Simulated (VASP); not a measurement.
Write the native input for VASP 6.6.1 that does the following.

```yaml
Task: single point
Functional: PBEsol
Potentials_or_basis: VASP PAW PBE potentials, release 64 (Mo_sv)
Cutoff: 500 eV
k_mesh: 6 × 6 × 6
Occupations: methfessel-paxton, width 0.05 eV
Spin: no spin polarisation
Dipole_correction: no
Further_INCAR_settings: ALGO = Normal; EDIFF = 1e-06; NBANDS = 28
```

The structure of Mo lies in POSCAR:

```
Mo
1.0
    3.9692950000      0.0000000000      0.0000000000
    0.0000000000      3.9692950000      0.0000000000
    0.0000000000      0.0000000000      3.9692950000
Mo
3
Direct
    0.0000000000      0.5000000000      0.5000000000
    0.5000000000      0.5000000000      0.0000000000
    0.5000000000      0.0000000000      0.5000000000
```

These files were run (other wordings do the same):

INCAR

```
SYSTEM = Mo
ALGO = Normal ; EDIFF = 1E-6
ENCUT = 500 ; GGA = PS
GGA_COMPAT = .False. ; ISIF = 2
ISMEAR = 1 ; LASPH = .True.
LCHARG = .False. ; LREAL = .False.
LWAVE = .False. ; NBANDS = 28
NELM = 120 ; PREC = Accurate
SIGMA = 0.05
```

KPOINTS

```
k-points
0
Gamma
  6 6 6
  0 0 0
```

Potentials or basis: VASP PAW PBE potentials, release 64 (Mo_sv).

Launch:

```sh
$ cat potpaw_PBE.64/Mo_sv/POTCAR > POTCAR
$ mpirun -np 1 vasp_std > vasp.out
```

Results of the run:

The pressure is -23.1 GPa and the band gap on the k mesh is zero (band 21 reaches 9.29 eV, above the bottom of band 22 at 7.50 eV).

Caveat: the PAW data sets were made with another functional, which shifts forces and pressure a little.

It took 44 s on 1 thread of Intel(R) Xeon(R) Platinum 8375C CPU @ 2.90GHz (Ice Lake) (shared host), peak memory 0.17 GiB.
